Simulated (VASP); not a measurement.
# PbSe2 in VASP: single point with PBEsol

Aim: the single point of PbSe2 with PBEsol.

Program: VASP 6.6.1. These are calculated values, not measurements. Logs are shortened: lines on timing, memory, paths and dates and some standing lists are left out, and cuts for length are marked.

## Step 1: The cell of the first run

The typed cell holds 6 atoms: a = 7.189 Å, b = 5.531 Å, c = 4.398 Å, α = 90.00°, β = 107.79°, γ = 90.00°.

## Step 2: Single point, PBEsol

INCAR

```
SYSTEM = PbSe2
  ALGO = Normal
  EDIFF = 1E-6
  ENCUT = 520
  GGA = PS
  ISIF = 2
  ISMEAR = -1
  LASPH = .TRUE.
  LCHARG = .FALSE.
  LREAL = .FALSE.
  LWAVE = .FALSE.
  NBANDS = 35
  NELM = 100
  PREC = Accurate
  SIGMA = 0.05
```

KPOINTS

```
k-points
0
G
  4 4 4
  0 0 0
```

POSCAR

```
PbSe2
1.0
    7.1069513063     -0.0072657302     -1.0832345694
    0.0051667344      5.5311129992     -0.0038039257
   -0.6971525602      0.0036258362      4.3428851272
Pb Se
2 4
Direct
    0.0342722910     -0.1435565930      0.1459006281
    0.4642375503      0.3564798438      0.3603188979
    0.1046162935      0.4753462950     -0.3191148270
    0.3939037404      0.9754055436      0.8253409395
    0.8630636647      0.1647707212      0.5603988089
    0.6354474766      0.6647977632     -0.0541756172
```

Potentials or basis: VASP PAW PBE potentials, release 64 (Pb_d, Se).

On the command line:

```
cat potpaw_PBE.64/Pb_d/POTCAR potpaw_PBE.64/Se/POTCAR > POTCAR
mpirun -np 1 vasp_std > vasp.out
```

OUTCAR:

```text
SYSTEM = PbSe2
   EDIFF = 1E-6
   ENCUT = 520
   GGA = PS
   ISIF = 2
   ISMEAR = -1
   LASPH = .TRUE.
   LREAL = .FALSE.
   NELM = 100
   PREC = Accurate

 ion  position               nearest neighbor table
   1  0.034  0.856  0.146-   6 2.93   5 3.02   5 3.02   3 3.08   3 3.08   4 3.37   4 3.37   2 4.04
                             2 4.04
   2  0.464  0.356  0.360-   5 2.93   6 3.02   6 3.02   4 3.08   4 3.08   3 3.37   3 3.37   1 4.04
                             1 4.04
   3  0.105  0.475  0.681-   5 2.38   1 3.08   1 3.08   2 3.37   2 3.37
   4  0.394  0.975  0.825-   6 2.38   2 3.08   2 3.08   1 3.37   1 3.37
   5  0.863  0.165  0.560-   3 2.38   2 2.93   1 3.02   1 3.02
   6  0.635  0.665  0.946-   4 2.38   1 2.93   2 3.02   2 3.02

  LATTYP: Found a simple monoclinic cell.
 ALAT       =     4.3984867929
 B/A-ratio  =     1.2575044512
 C/A-ratio  =     2.1620208476
 COS(beta)  =    -0.6941377977

  Lattice vectors:

 A1 = (  -0.6971525602,   0.0036258362,   4.3428851272)
 A2 = (   0.0051667344,   5.5311129992,  -0.0038039257)
 A3 = (  -5.7126461859,   0.0000140578,  -7.6025356850)

Analysis of symmetry for initial positions (statically):
=====================================================================
 Subroutine PRICEL returns:
 Original cell was already a primitive cell.

 Routine SETGRP: Setting up the symmetry group for a
 simple monoclinic supercell.

 Subroutine GETGRP returns: Found  1 space group operations
 (whereof  1 operations were pure point group operations)
 out of a pool of  4 trial point group operations.

The static configuration has the point symmetry C_1 .

Analysis of symmetry for dynamics (positions and initial velocities):
=====================================================================
 Subroutine PRICEL returns:
 Original cell was already a primitive cell.

 Routine SETGRP: Setting up the symmetry group for a
 simple monoclinic supercell.

 Subroutine GETGRP returns: Found  1 space group operations
 (whereof  1 operations were pure point group operations)
 out of a pool of  4 trial point group operations.

The dynamic configuration has the point symmetry C_1 .

 Subroutine INISYM returns: Found  1 space group operations
 (whereof  1 operations are pure point group operations),
 and found     1 'primitive' translations

----------------------------------------------------------------------------------------

                                     Primitive cell

  volume of cell :     166.5392

  direct lattice vectors                    reciprocal lattice vectors
     7.106951306 -0.007265730 -1.083234569     0.144236298 -0.000118811  0.023153994
     0.005166734  5.531112999 -0.003803926     0.000165886  0.180795198 -0.000124315
    -0.697152560  0.003625836  4.342885127     0.035976631  0.000128724  0.236036806

  length of vectors
     7.189033787  5.531116720  4.398486793     0.146082960  0.180795317  0.238762870

  position of ions in fractional coordinates (direct lattice)
     0.034272291  0.856443407  0.145900628
     0.464237550  0.356479844  0.360318898
     0.104616294  0.475346295  0.680885173
     0.393903740  0.975405544  0.825340940
     0.863063665  0.164770721  0.560398809
     0.635447477  0.664797763  0.945824383

  ion indices of the primitive-cell ions
   primitive index   ion index
                 1           1
                 2           2
                 3           3
                 4           4
                 5           5
                 6           6

----------------------------------------------------------------------------------------

 KPOINTS: k-points

Automatic generation of k-mesh.
 Grid dimensions read from file:
 generate k-points for:    4    4    4

 Generating k-lattice:

  Cartesian coordinates                     Fractional coordinates (reciprocal lattice)
     0.036059074 -0.000029703  0.005788498     0.250000000 -0.000000000  0.000000000
     0.000041472  0.045198800 -0.000031079     0.000000000  0.250000000  0.000000000
     0.008994158  0.000032181  0.059009201     0.000000000  0.000000000  0.250000000

  Length of vectors
     0.036520740  0.045198829  0.059690718

  Shift w.r.t. Gamma in fractional coordinates (k-lattice)
     0.000000000  0.000000000  0.000000000

 Subroutine IBZKPT returns following result:
 ===========================================

 Found     36 irreducible k-points:

 Following reciprocal coordinates:
            Coordinates               Weight
  0.000000  0.000000  0.000000      1.000000
  0.250000  0.000000 -0.000000      2.000000
  0.500000  0.000000 -0.000000      1.000000
  0.000000  0.250000 -0.000000      2.000000
  0.250000  0.250000  0.000000      2.000000
 -0.250000  0.250000  0.000000      2.000000
[... 16 lines left out ...]
 -0.000000  0.500000  0.250000      2.000000
  0.250000  0.500000  0.250000      2.000000
 [... further k-points ...]
   k-points           NKPTS =     36   k-points in BZ     NKDIM =     36   number of bands    NBANDS=     35
   number of dos      NEDOS =    301   number of ions     NIONS =      6
   total plane-waves  NPLWV =  81648
   dimension x,y,z NGX =    54 NGY =   42 NGZ =   36
   dimension x,y,z NGXF=   108 NGYF=   84 NGZF=   72
   ions per type =               2   4
   NGX,Y,Z   is equivalent  to a cutoff of  12.49, 12.62, 13.61 a.u.
   NGXF,Y,Z  is equivalent  to a cutoff of  24.97, 25.25, 27.21 a.u.
 SYSTEM =  PbSe2
   PREC   = accura    normal or accurate (medium, high low for compatibility)
   ISTART =      0    job   : 0-new  1-cont  2-samecut
   ICHARG =      2    charge: 1-file 2-atom 10-const
   ISPIN  =      1    spin polarized calculation?
   LNONCOLLINEAR =      F non collinear calculations
   LSORBIT =      F    spin-orbit coupling
   LASPH  =      T    aspherical Exc in radial PAW
   ENCUT  =  520.0 eV  38.22 Ry    6.18 a.u.  13.37 10.28  8.18*2*pi/ulx,y,z
   NELM   =    100;   NELMIN=  2; NELMDL= -5     # of ELM steps
   EDIFF  = 0.1E-05   stopping-criterion for ELM
   LREAL  =      F    real-space projection
   EDIFFG = 0.1E-04   stopping-criterion for IOM
   NSW    =      0    number of steps for IOM
   IBRION =     -1    ionic relax: 0-MD 1-quasi-New 2-CG
   NFREE  =      0    steps in history (QN), initial steepest desc. (CG)
   ISIF   =      2    stress and relaxation
   ISYM   =      2    0-nonsym 1-usesym 2-fastsym
   POTIM  = 0.5000    time-step for ionic-motion
   TEBEG  =    0.0;   TEEND  =   0.0 temperature during run
   PSTRESS=    0.0 pullay stress
   NELECT =      52.0000    total number of electrons
   NUPDOWN=      -1.0000    fix difference up-down
   EMIN   =  10.00;   EMAX   =-10.00  energy-range for DOS
   EFERMI =   0.00;   METHOD = LEGACY
   ISMEAR =    -1;   SIGMA  =   0.05  broadening in eV -4-tet -1-fermi 0-gaus
   EFERMI_NEDOS =   21; number of points for ismear=-14 and -15
   IALGO  =     38    algorithm
   IMIX   =      4    mixing-type and parameters
     AMIX     =   0.40;   BMIX     =  1.00
     AMIX_MAG =   1.60;   BMIX_MAG =  1.00
  volume/ion in A,a.u.               =      27.76       187.31
  Fermi-wavevector in a.u.,A,eV,Ry     =   1.110633  2.098791 16.782852  1.233505
  Thomas-Fermi vector in A             =   2.247186
   LORBIT       =      0    0 simple, 1 ext, 2 COOP (PROOUT), +10 PAW based schemes
   GGA     = PS    functional components
   LHFCALC =     F    Hartree Fock is set to
   AEXX    =    0.0000 exact exchange contribution
   IVDW    =     0    specifies the selected vdW correction
   LEPSILON=     F    determine dielectric tensor
   LRPA    =     F    only Hartree local field effects (RPA)
 non-spin polarized calculation
  energy-cutoff  :      520.00
  volume of cell :      166.54
 maximum number of plane-waves:      4504
 NGX is ok and might be reduce to    54
   NGX = 27   NGY = 21   NGZ = 17

 number of electron      52.0000000 magnetization

 Free energy of the ion-electron system (eV)
  ---------------------------------------------------
  ext. energy  EPLUGINS =         0.00000000
  ---------------------------------------------------
  free energy    TOTEN  =       -25.11612979 eV

  energy without entropy =      -25.11610730  energy(sigma->0) =      -25.11611855

 E-fermi :   4.5790     XC(G=0):  -9.5708

 val. band max:        4.1039727231   @ k =   0.0000   0.0000   0.0000
 cond. band min:       5.0697112096   @ k =   0.2500   0.2500   0.0000
 fundamental gap:      0.9657384865
 Fermi energy:         4.5789960044

 k-point     1 :       0.0000    0.0000    0.0000
  band No.  band energies     occupation
      1     -12.4506      2.00000
      2     -12.3789      2.00000
      3     -12.3783      2.00000
      4     -12.3589      2.00000
      5     -12.3508      2.00000
      6     -12.3505      2.00000
[... 27 lines left out ...]
     34       8.0621      0.00000
     35       9.7465      0.00000

 k-point     2 :       0.2500    0.0000   -0.0000
  band No.  band energies     occupation
      1     -12.4394      2.00000
      2     -12.3868      2.00000
      3     -12.3765      2.00000
      4     -12.3599      2.00000
      5     -12.3526      2.00000
      6     -12.3502      2.00000
[... 27 lines left out ...]
     34       8.2827      0.00000
     35      10.0818      0.00000

 k-point     3 :       0.5000    0.0000   -0.0000
  band No.  band energies     occupation
      1     -12.4183      2.00000
      2     -12.4051      2.00000
      3     -12.3739      2.00000
      4     -12.3607      2.00000
      5     -12.3546      2.00000
      6     -12.3497      2.00000
[... 27 lines left out ...]
     34       8.5020      0.00000
     35       9.2899      0.00000
[... 723 lines left out ...]
 k-point    23 :      -0.0000    0.5000    0.2500
  band No.  band energies     occupation
      1     -12.4143      2.00000
      2     -12.4143      2.00000
      3     -12.3809      2.00000
      4     -12.3809      2.00000
      5     -12.3566      2.00000
      6     -12.3565      2.00000
[... 27 lines left out ...]
     34       8.5386      0.00000
     35      11.1305      0.00000

 k-point    24 :       0.2500    0.5000    0.2500
  band No.  band energies     occupation
      1     -12.4111      2.00000
      2     -12.4111      2.00000
      3     -12.3825      2.00000
      4     -12.3825      2.00000
      5     -12.3564      2.00000
      6     -12.3564      2.00000
[... 27 lines left out ...]
     34       8.9086      0.00000
     35      10.9601      0.00000

 [... further k-points ...]
[... 5 lines left out ...]
  --------------------------------------------------------------------------------------
  -------------------------------------------------------------------------------------
  Total        0.0693557      0.1068789      0.0127857      0.0004808      0.0000228      0.0059811
  in kB        0.6672305      1.0282197      0.1230037      0.0046253      0.0002197      0.0575410
  external PRESSURE =       0.6061513 kB  Pullay stress =       0.0000000 kB

 VOLUME and BASIS-vectors are now :
 -----------------------------------------------------------------------------
  energy-cutoff  :      520.00
  volume of cell :      166.54
      direct lattice vectors                 reciprocal lattice vectors
     7.106951306 -0.007265730 -1.083234569     0.144236298 -0.000118811  0.023153994
     0.005166734  5.531112999 -0.003803926     0.000165886  0.180795198 -0.000124315
    -0.697152560  0.003625836  4.342885127     0.035976631  0.000128724  0.236036806

 POSITION                                       TOTAL-FORCE (eV/Angst)
 -----------------------------------------------------------------------------------
      0.14628      4.73737      0.59325         0.001895      0.001205      0.000101
      3.04996      1.96966      1.06059        -0.001665      0.000970      0.000020
      0.27128      2.63090      2.84187         0.021921      0.020548      0.003433
      2.22911      5.39521      3.15396        -0.021907      0.020208     -0.003498
      5.74392      0.90713      1.49822        -0.022484     -0.021465     -0.004026
      3.86015      3.67588      3.41674         0.022240     -0.021466      0.003970
 -----------------------------------------------------------------------------------
    total drift:                               -0.000036     -0.000780      0.000013

  FREE ENERGIE OF THE ION-ELECTRON SYSTEM (eV)
  ---------------------------------------------------
  free  energy   TOTEN  =       -25.1161297913 eV

  energy  without entropy=      -25.1161072990  energy(sigma->0) =      -25.11611855
```

Run time: 1.9 min. Hardware: 1 thread of Intel Xeon 6975P-C (Granite Rapids), shared host; peak memory 0.35 GiB.

Results:

```
Free energy            : -25.1161 eV
Pressure               : 0.1 GPa
Largest force          : 0.031 eV/Å
Band gap on the k mesh : 0.97 eV, indirect (least direct gap 1.11 eV)
```

Forces in eV/Å, atoms in the order of the input:
```
Pb   0.002  0.001  0.000
Pb  -0.002  0.001  0.000
Se   0.022  0.021  0.003
Se  -0.022  0.020 -0.003
Se  -0.022 -0.021 -0.004
Se   0.022 -0.021  0.004
```

Levels at points of the mesh, in eV from the valence-band top:
```
           k point  band 24  band 25  band 26  band 27  band 28  band 29
(0.00, 0.00, 0.00)    -0.27    -0.24     0.00     1.38     1.79     2.73
(0.50, 0.00, 0.00)    -1.22    -0.58    -0.17     1.48     2.14     2.48
(0.00, 0.50, 0.00)    -1.48    -0.80    -0.80     1.05     1.05     2.60
(0.50, 0.50, 0.00)    -1.53    -1.04    -1.04     1.09     1.09     2.43
(0.00, 0.00, 0.50)    -2.02    -1.31    -1.11     0.97     1.60     2.55
(0.50, 0.00, 0.50)    -2.02    -1.31    -1.12     0.97     1.59     2.55
(0.00, 0.50, 0.50)    -0.92    -0.08    -0.08     1.83     1.83     3.24
(0.50, 0.50, 0.50)    -0.92    -0.07    -0.07     1.83     1.83     3.24
```

Caveat: the PAW data sets were made with another functional, which shifts forces and pressure a little; spin-orbit coupling is left out, which moves the levels of the heavy elements.
